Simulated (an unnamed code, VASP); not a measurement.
**Two plane-wave programs on CoO**

```
CELL_PARAMETERS angstrom
1.50547 0.86918 2.43993
-1.50547 0.86918 2.43993
0.00000 -1.73837 2.43993
ATOMIC_POSITIONS crystal
Co 0.00000 0.00000 0.00000
O 0.50000 0.50000 0.50000
```

Alike in both runs: task single point; functional PBEsol; k mesh 24 × 24 × 24; occupations gaussian, width 0.1 eV; collinear spin.

```csv
,VASP,unnamed code
version,VASP 6.6.1,unnamed code
potentials or method,"VASP PAW PBE potentials, release 64 (Co, O)","scalar-relativistic, plane waves, PAW"
plane-wave cutoff (eV),520,420
valence electrons in the cell,15,23
```

|  | VASP | unnamed code | unnamed code less VASP |
| --- | --- | --- | --- |
| gap on the k mesh at the Fermi level (eV) | none | none | - |
| pressure (GPa) | -9.6 | -9.0 | +0.56 |
| traceless stress, the component that is largest in VASP (GPa) | -0.25 | -0.28 | -0.030 |
| net moment per atom (μB) | 1.47 | 1.48 | +0.013 |
| size of the moment on the site where the two differ most (μB) | 2.56 | 2.50 | -0.063 |

VASP's potentials were made for PBE, not for PBEsol. Site moments also hang on the region over which each program counts them. A gap of «none» marks a metal or a gap that the smearing closes. VASP's potentials hold 15 valence electrons a cell and the unnamed code's 23, so a difference there can come from the potentials and not from the codes.

How long it took:

- unnamed code: 49 s of wall time on 1 thread of an Intel Xeon 6975P-C (Granite Rapids), started by `dft run input.yaml --threads 1 --pin off --max-ram 2560MiB --backend cpu --events-out ev --progress --plain --runs-dir out`.

Each time is that of a single run on a host shared with other jobs, which can slow it. A run may also have computed things that aren't shown. The unnamed code was a development build.
